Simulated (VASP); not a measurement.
# HC32F in VASP: single point with PBE+D3(BJ)

Aim: the single point of HC32F with PBE+D3(BJ).

Everything below comes from runs of VASP 6.6.1. Logs are shortened: lines on timing, memory, paths and dates and some standing lists are left out, and cuts for length are marked.

## (1) The cell of the first run

The cell holds a slab with vacuum, 34 atoms: a = 9.864 Å, b = 9.864 Å, c = 12.000 Å, α = 90.00°, β = 90.00°, γ = 120.00°.

## (2) Single point, PBE+D3(BJ)

The input, INCAR:

```
PREC     = Accurate       # precision mode
ENCUT    = 520            # plane-wave cutoff, eV
EDIFF    = 1E-7           # SCF threshold, eV
ISMEAR   = 0              # smearing method
SIGMA    = 0.05           # smearing width, eV
LREAL    = Auto         
LASPH    = T              # aspherical terms in the spheres
NELM     = 60             # most SCF steps
ALGO     = Normal         # electronic algorithm
ISIF     = 2              # what is computed and relaxed
LWAVE    = F              # write WAVECAR
LCHARG   = F              # write CHGCAR
GGA      = PE             # functional
IVDW     = 12             # dispersion correction
NBANDS   = 91             # bands
```

The input, KPOINTS:

```
regular mesh
0
Gamma
  2 2 1
```

The input, POSCAR:

```
HC32F
1.0
    9.8640000000      0.0000000000      0.0000000000
   -4.9320000000      8.5424750000      0.0000000000
    0.0000000000      0.0000000000     12.0000000000
C F H
32 1 1
Direct
   -0.0026898634      0.0001251394      0.0803502500
    0.1639323960      0.0833834457      0.0803910000
   -0.0027146709      0.2501254028      0.0803283333
    0.1639316955      0.3334530098      0.0803354167
   -0.0026331636      0.5001562194      0.0803783333
    0.1640028697      0.5834937767      0.0803851667
   -0.0026433611      0.7501558974      0.0804049167
    0.1640325026      0.8334940401      0.0804085000
    0.2473406015      0.0001266612      0.0804360000
    0.4140236680      0.0834149354      0.0804888333
    0.2470341019      0.2499595258      0.0804364167
    0.4138987262      0.3333217832      0.0807642500
    0.2473112284      0.5001516539      0.0803829167
    0.4139064271      0.5836514593      0.0805193333
    0.2473450187      0.7501436059      0.0804160833
    0.4140086571      0.8335096093      0.0804518333
    0.4973554364      0.0001332167      0.0804499167
    0.6640104849      0.0834678474      0.0804216667
    0.4974567029      0.2500011999      0.0805609167
    0.6640508186      0.3334507856      0.0804911667
    0.4974782929      0.5003732525      0.0807167500
    0.6643227847      0.5836589513      0.0805895000
    0.4973493199      0.7502395968      0.0805085000
    0.6640142858      0.8334945083      0.0805110833
    0.7473383420      0.0001322802      0.0804195000
    0.9140029558      0.0834681986      0.0803471667
    0.7473691035      0.2501266904      0.0804261667
    0.9140031199      0.3334719739      0.0803604167
    0.7474332336      0.5001720227      0.0805072500
    0.9140801195      0.5835020881      0.0804366667
    0.7474336494      0.7502446305      0.0805307500
    0.9140558334      0.8334995420      0.0804146667
    0.4472309107      0.4135891530      0.3418158333
    0.4499670993      0.4128078806      0.2636135833
```

Potentials or basis: VASP PAW PBE potentials, release 64 (C, F, H).

Started as:

```bash
$ cat potpaw_PBE.64/C/POTCAR potpaw_PBE.64/F/POTCAR potpaw_PBE.64/H/POTCAR > POTCAR
$ mpirun -np 1 vasp_std > vasp.out
```

OUTCAR:

```text
PREC = Accurate
   ENCUT = 520
   EDIFF = 1E-7
   ISMEAR = 0
   LREAL = Auto
   LASPH = T
   NELM = 60
   ISIF = 2
   GGA = PE
   IVDW = 12
 IVDW          = 12

 ion  position               nearest neighbor table
   1  0.997  0.000  0.080-   2 1.42  32 1.42  26 1.42
   2  0.164  0.083  0.080-  11 1.42   1 1.42   9 1.42
   3  0.997  0.250  0.080-  28 1.42   4 1.42  26 1.42
   4  0.164  0.333  0.080-  11 1.42   3 1.42  13 1.42
   5  0.997  0.500  0.080-  30 1.42   6 1.42  28 1.42
   6  0.164  0.583  0.080-   5 1.42  15 1.42  13 1.42
[... 24 lines left out ...]
  31  0.747  0.750  0.081-  22 1.42  32 1.42  24 1.42
  32  0.914  0.833  0.080-  31 1.42   1 1.42   7 1.42
  33  0.447  0.414  0.342-  34 0.94
  34  0.450  0.413  0.264-  33 0.94

  LATTYP: Found a hexagonal cell.
 ALAT       =     9.8640000000
 C/A-ratio  =     1.2165450122

  Lattice vectors:

 A1 = (   9.8640000000,   0.0000000000,   0.0000000000)
 A2 = (  -4.9320000000,   8.5424750000,   0.0000000000)
 A3 = (   0.0000000000,   0.0000000000,  12.0000000000)

Analysis of symmetry for initial positions (statically):
=====================================================================
 Subroutine PRICEL returns:
 Original cell was already a primitive cell.

 Routine SETGRP: Setting up the symmetry group for a
 hexagonal supercell.

 Subroutine GETGRP returns: Found  1 space group operations
 (whereof  1 operations were pure point group operations)
 out of a pool of 24 trial point group operations.

The static configuration has the point symmetry C_1 .

Analysis of symmetry for dynamics (positions and initial velocities):
=====================================================================
 Subroutine PRICEL returns:
 Original cell was already a primitive cell.

 Routine SETGRP: Setting up the symmetry group for a
 hexagonal supercell.

 Subroutine GETGRP returns: Found  1 space group operations
 (whereof  1 operations were pure point group operations)
 out of a pool of 24 trial point group operations.

The dynamic configuration has the point symmetry C_1 .

 Subroutine INISYM returns: Found  1 space group operations
 (whereof  1 operations are pure point group operations),
 and found     1 'primitive' translations

----------------------------------------------------------------------------------------

                                     Primitive cell

  volume of cell :    1011.1557

  direct lattice vectors                    reciprocal lattice vectors
     9.864000000  0.000000000  0.000000000     0.101378751  0.058531046  0.000000000
    -4.932000000  8.542475000  0.000000000     0.000000000  0.117062093  0.000000000
     0.000000000  0.000000000 12.000000000     0.000000000  0.000000000  0.083333333

  length of vectors
     9.864000000  9.864000361 12.000000000     0.117062097  0.117062093  0.083333333

  position of ions in fractional coordinates (direct lattice)
     0.997310137  0.000125139  0.080350250
     0.163932396  0.083383446  0.080391000
     0.997285329  0.250125403  0.080328333
     0.163931695  0.333453010  0.080335417
     0.997366836  0.500156219  0.080378333
     0.164002870  0.583493777  0.080385167
[... 26 lines left out ...]
     0.447230911  0.413589153  0.341815833
     0.449967099  0.412807881  0.263613583

  ion indices of the primitive-cell ions
   primitive index   ion index
                 1           1
                 2           2
                 3           3
                 4           4
                 5           5
                 6           6
[... 26 lines left out ...]
                33          33
                34          34

----------------------------------------------------------------------------------------

 KPOINTS: regular mesh

Automatic generation of k-mesh.
 Grid dimensions read from file:
 generate k-points for:    2    2    1

 Generating k-lattice:

  Cartesian coordinates                     Fractional coordinates (reciprocal lattice)
     0.050689376  0.029265523  0.000000000     0.500000000  0.000000000  0.000000000
     0.000000000  0.058531046  0.000000000     0.000000000  0.500000000  0.000000000
     0.000000000  0.000000000  0.083333333     0.000000000  0.000000000  1.000000000

  Length of vectors
     0.058531048  0.058531046  0.083333333

  Shift w.r.t. Gamma in fractional coordinates (k-lattice)
     0.000000000  0.000000000  0.000000000

 Subroutine IBZKPT returns following result:
 ===========================================

 Found      4 irreducible k-points:

 Following reciprocal coordinates:
            Coordinates               Weight
  0.000000  0.000000  0.000000      1.000000
  0.500000 -0.000000  0.000000      1.000000
  0.000000  0.500000  0.000000      1.000000
  0.500000  0.500000  0.000000      1.000000
   k-points           NKPTS =      4   k-points in BZ     NKDIM =      4   number of bands    NBANDS=     91
   number of dos      NEDOS =    301   number of ions     NIONS =     34
   total plane-waves  NPLWV = 576000
   dimension x,y,z NGX =    80 NGY =   80 NGZ =   90
   dimension x,y,z NGXF=   160 NGYF=  160 NGZF=  180
   ions per type =              32   1   1
   NGX,Y,Z   is equivalent  to a cutoff of  13.48, 13.48, 12.47 a.u.
   NGXF,Y,Z  is equivalent  to a cutoff of  26.97, 26.97, 24.94 a.u.
 SYSTEM =  unknown system
   PREC   = accura    normal or accurate (medium, high low for compatibility)
   ISTART =      0    job   : 0-new  1-cont  2-samecut
   ICHARG =      2    charge: 1-file 2-atom 10-const
   ISPIN  =      1    spin polarized calculation?
   LNONCOLLINEAR =      F non collinear calculations
   LSORBIT =      F    spin-orbit coupling
   LASPH  =      T    aspherical Exc in radial PAW
   ENCUT  =  520.0 eV  38.22 Ry    6.18 a.u.  18.34 18.34 22.31*2*pi/ulx,y,z
   NELM   =     60;   NELMIN=  2; NELMDL= -5     # of ELM steps
   EDIFF  = 0.1E-06   stopping-criterion for ELM
   LREAL  =      T    real-space projection
   EDIFFG = 0.1E-05   stopping-criterion for IOM
   NSW    =      0    number of steps for IOM
   IBRION =     -1    ionic relax: 0-MD 1-quasi-New 2-CG
   NFREE  =      0    steps in history (QN), initial steepest desc. (CG)
   ISIF   =      2    stress and relaxation
   ISYM   =      2    0-nonsym 1-usesym 2-fastsym
   POTIM  = 0.5000    time-step for ionic-motion
   TEBEG  =    0.0;   TEEND  =   0.0 temperature during run
   PSTRESS=    0.0 pullay stress
   NELECT =     136.0000    total number of electrons
   NUPDOWN=      -1.0000    fix difference up-down
   EMIN   =  10.00;   EMAX   =-10.00  energy-range for DOS
   EFERMI =   0.00;   METHOD = LEGACY
   ISMEAR =     0;   SIGMA  =   0.05  broadening in eV -4-tet -1-fermi 0-gaus
   EFERMI_NEDOS =   21; number of points for ismear=-14 and -15
   IALGO  =     38    algorithm
   IMIX   =      4    mixing-type and parameters
     AMIX     =   0.40;   BMIX     =  1.00
     AMIX_MAG =   1.60;   BMIX_MAG =  1.00
  volume/ion in A,a.u.               =      29.74       200.69
  Fermi-wavevector in a.u.,A,eV,Ry     =   0.838781  1.585066  9.572422  0.703553
  Thomas-Fermi vector in A             =   1.952892
   LORBIT       =      0    0 simple, 1 ext, 2 COOP (PROOUT), +10 PAW based schemes
   GGA     = PE    functional components
   LHFCALC =     F    Hartree Fock is set to
   AEXX    =    0.0000 exact exchange contribution
   IVDW    =    12    specifies the selected vdW correction
   LEPSILON=     F    determine dielectric tensor
   LRPA    =     F    only Hartree local field effects (RPA)
 non-spin polarized calculation
 Gauss-broadening in eV      SIGMA  =   0.05
  energy-cutoff  :      520.00
  volume of cell :     1011.16
 maximum number of plane-waves:     27273
 NGX is ok and might be reduce to    80

 number of electron     136.0000002 magnetization

 Free energy of the ion-electron system (eV)
  ---------------------------------------------------
  ext. energy  EPLUGINS =         0.00000000
  ---------------------------------------------------
  free energy    TOTEN  =      -303.19408589 eV

  energy without entropy =     -303.19408589  energy(sigma->0) =     -303.19408589

 E-fermi :  -2.6809     XC(G=0):  -3.7852

 val. band max:       -2.9279845059   @ k =   0.0000   0.5000   0.0000
 cond. band min:      -1.0059771455   @ k =   0.0000   0.5000   0.0000
 fundamental gap:      1.9220073604
 Fermi energy:        -2.6808710974

 k-point     1 :       0.0000    0.0000    0.0000
  band No.  band energies     occupation
      1     -27.0100      2.00000
      2     -21.4424      2.00000
      3     -20.0199      2.00000
      4     -19.9814      2.00000
      5     -19.9802      2.00000
      6     -19.9618      2.00000
[... 72 lines left out ...]
     79       2.5750      0.00000
     80       3.1037      0.00000

 k-point     2 :       0.5000   -0.0000    0.0000
  band No.  band energies     occupation
      1     -27.0100      2.00000
      2     -21.0888      2.00000
      3     -21.0586      2.00000
      4     -20.3456      2.00000
      5     -20.3347      2.00000
      6     -18.9103      2.00000
[... 72 lines left out ...]
     79       2.8081      0.00000
     80       2.9680      0.00000

 k-point     3 :       0.0000    0.5000    0.0000
  band No.  band energies     occupation
      1     -27.0100      2.00000
      2     -21.0885      2.00000
      3     -21.0589      2.00000
      4     -20.3453      2.00000
      5     -20.3350      2.00000
      6     -18.9102      2.00000
[... 72 lines left out ...]
     79       2.8166      0.00000
     80       2.9677      0.00000

 k-point     4 :       0.5000    0.5000    0.0000
  band No.  band energies     occupation
      1     -27.0100      2.00000
      2     -21.0889      2.00000
      3     -21.0585      2.00000
      4     -20.3455      2.00000
      5     -20.3347      2.00000
      6     -18.9102      2.00000
[... 72 lines left out ...]
     79       2.8081      0.00000
     80       2.9679      0.00000
 [bands above 80 left out]

------------------------ aborting loop because EDIFF is reached ----------------------------------------

 Edisp (eV)   -2.94217

 E8    (eV) :    -0.9097

  FORCE on cell =-STRESS in cart. coord.  units (eV):
  Direction    XX          YY          ZZ          XY          YZ          ZX
  --------------------------------------------------------------------------------------
  -------------------------------------------------------------------------------------
  Total       0.90445     0.89078    -0.10593     0.01790     0.03173     0.02453
  in kB       1.43310     1.41145    -0.16785     0.02836     0.05028     0.03886
  external pressure =        0.89 kB  Pullay stress =        0.00 kB

 VOLUME and BASIS-vectors are now :
 -----------------------------------------------------------------------------
  energy-cutoff  :      520.00
  volume of cell :     1011.16
      direct lattice vectors                 reciprocal lattice vectors
     9.864000000  0.000000000  0.000000000     0.101378751  0.058531046  0.000000000
    -4.932000000  8.542475000  0.000000000     0.000000000  0.117062093  0.000000000
     0.000000000  0.000000000 12.000000000     0.000000000  0.000000000  0.083333333

 POSITION                                       TOTAL-FORCE (eV/Angst)
 -----------------------------------------------------------------------------------
      9.83685      0.00107      0.96420        -0.001535      0.003471     -0.000804
      1.20578      0.71230      0.96469        -0.001750     -0.007165      0.003655
      8.60360      2.13669      0.96394        -0.001498     -0.001244     -0.001727
     -0.02757      2.84851      0.96403        -0.002390     -0.007519      0.001321
      7.37126      4.27257      0.96454        -0.004541     -0.002779     -0.000406
     -1.26007      4.98448      0.96462         0.002678     -0.005702      0.003692
[... 26 lines left out ...]
      2.37166      3.53307      4.10179        -0.007410      0.004153      0.306486
      2.40251      3.52640      3.16336         0.012904     -0.001419     -0.319846
 -----------------------------------------------------------------------------------
    total drift:                               -0.109105     -0.060937      0.138506

  FREE ENERGIE OF THE ION-ELECTRON SYSTEM (eV)
  ---------------------------------------------------
  free  energy   TOTEN  =      -306.1362562572 eV

  energy  without entropy=     -306.1362562572  energy(sigma->0) =     -306.13625626
```

Run time: 21 min. Hardware: 1 thread of Intel Xeon Platinum 8488C (Sapphire Rapids), shared host; peak memory 1.2 GiB.

What came out:

* Free energy: -306.1363 eV
* Largest force: 0.320 eV/Å
* Band gap on the k mesh: 1.92 eV
* Dispersion energy per atom: -0.087 eV

Forces in eV/Å, atoms in the order of the input:
```
C   -0.002  0.003 -0.001
C   -0.002 -0.007  0.004
C   -0.001 -0.001 -0.002
C   -0.002 -0.008  0.001
C   -0.005 -0.003  0.000
C    0.003 -0.006  0.004
C    0.000  0.006  0.001
C    0.000 -0.010  0.005
C   -0.002  0.012 -0.002
C   -0.003 -0.010  0.001
C    0.000  0.011  0.005
C    0.014 -0.004 -0.011
C   -0.014  0.007 -0.003
C    0.013 -0.006  0.000
C    0.002  0.010  0.000
C    0.000 -0.011  0.001
C    0.001  0.007 -0.003
C    0.001 -0.003  0.005
C   -0.006  0.000  0.004
C    0.008  0.004  0.000
C   -0.011  0.003  0.001
C   -0.005 -0.004  0.002
C   -0.003  0.007 -0.001
C    0.006 -0.009 -0.001
C   -0.004  0.006  0.000
C    0.004 -0.005  0.005
C   -0.004  0.000 -0.003
C    0.004  0.001  0.004
C    0.001  0.004 -0.006
C    0.002 -0.002  0.003
C    0.001  0.006 -0.004
C    0.000 -0.004  0.003
F   -0.007  0.004  0.306
H    0.013 -0.001 -0.320
```

Levels at points of the mesh, in eV from the valence-band top:
| k point | band 64 | band 65 | band 66 | band 67 | band 68 | band 69 | band 70 | band 71 | band 72 | band 73 |
| --- | --- | --- | --- | --- | --- | --- | --- | --- | --- | --- |
| (0.00, 0.00, 0.00) | -1.71 | -1.70 | -1.36 | -1.34 | -1.34 | 2.67 | 2.68 | 2.69 | 3.77 | 3.79 |
| (0.50, 0.00, 0.00) | -1.57 | -1.53 | -1.53 | -0.03 | 0.00 | 1.95 | 1.96 | 3.19 | 3.22 | 3.27 |
| (0.00, 0.50, 0.00) | -1.55 | -1.54 | -1.52 | -0.02 | 0.00 | 1.92 | 1.97 | 3.20 | 3.24 | 3.25 |
| (0.50, 0.50, 0.00) | -1.57 | -1.53 | -1.53 | -0.03 | 0.00 | 1.95 | 1.96 | 3.19 | 3.22 | 3.27 |

Caveat: there is no dipole correction, which matters where the two faces differ.
